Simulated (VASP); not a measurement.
Input of a VASP 6.6.1 run:

INCAR

```
SYSTEM = Ni
PREC     = Accurate       ! precision mode
ENCUT    = 520            ! plane-wave cutoff, eV
EDIFF    = 1E-6           ! SCF threshold, eV
ISMEAR   = 0              ! smearing method
SIGMA    = 0.05           ! smearing width, eV
LREAL    = .FALSE.        ! projectors in reciprocal space
LASPH    = .TRUE.         ! aspherical terms in the spheres
NELM     = 60             ! most SCF steps
ALGO     = Normal         ! electronic algorithm
ISIF     = 2              ! what is computed and relaxed
LWAVE    = .FALSE.        ! write WAVECAR
LCHARG   = .FALSE.        ! write CHGCAR
GGA      = PE             ! functional
NBANDS   = 11             ! bands
```

The input KPOINTS:

```
Automatic mesh
0
G
  20 20 20
  0 0 0
```

File POSCAR:

```
Ni
1.0
   -1.4006336540      1.4006336540      1.4006336540
    1.4006336540     -1.4006336540      1.4006336540
    1.4006336540      1.4006336540     -1.4006336540
Ni
1
Direct
    0.0000000000      0.0000000000      0.0000000000
```

Potentials or basis: VASP PAW PBE potentials, release 64 (Ni).

Launch:

```bash
$ cat potpaw_PBE.64/Ni/POTCAR > POTCAR
$ mpirun -np 1 vasp_std > vasp.out
```

Problem. What does it give for the band gap on the k mesh?

Solution. Zero (band 5 reaches 9.41 eV, above the bottom of band 6 at 8.42 eV).

Problem. Predict the pressure.

Solution. -2.0 GPa.

Caveat: the run has no spin polarisation. Spin polarisation is off, so any magnetic state and its effect on volume and gap are missing.

The PBE single point behind this needed 12 s of wall time on one MPI rank of Intel Xeon 6975P-C (Granite Rapids). The host was shared with other jobs.
